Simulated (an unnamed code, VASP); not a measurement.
# Tl: VASP beside the unnamed code

```
Tl
1.0
    -2.11084    2.11084    1.94100
     2.11084   -2.11084    1.94100
     2.11084    2.11084   -1.94100
Tl
1
Cartesian
  0.0000 0.0000 0.0000
```

Change from the starting cell: strain +0.0875 x Voigt [1, 1, 0, 0, 0, 0], atoms carried along.

Alike in both runs: task single point; functional PBEsol; k mesh 18 × 18 × 18; occupations gaussian, width 0.15 eV; no spin polarisation.

```csv
,VASP,unnamed code
version,VASP 6.6.1,unnamed code
potentials or method,"VASP PAW PBE potentials, release 64 (Tl_d)","scalar-relativistic, plane waves, PAW"
plane-wave cutoff (eV),520,420
valence electrons in the cell,13,13
```

|  | VASP | unnamed code | unnamed code less VASP |
| --- | --- | --- | --- |
| gap on the k mesh at the Fermi level (eV) | none | none | - |
| pressure (GPa) | -4.2 | -4.2 | +0.02 |
| traceless stress, the component that is largest in VASP (GPa) | 0.30 | 0.30 | 0.000 |

VASP's potentials were made for PBE, not for PBEsol. A gap of «none» marks a metal or a gap that the smearing closes.

Spin-orbit coupling is off throughout.

How long it took:

- unnamed code: 8.4 s of wall time on 1 thread of an Arm Neoverse V1, started by `dft run input.yaml --threads 1 --pin off --max-ram 2560MiB --backend cpu --events-out ev --progress --plain --runs-dir out`.

Each run was timed once on a shared host, so it is rough. A run may also have computed things that aren't shown. The unnamed code was a development build.
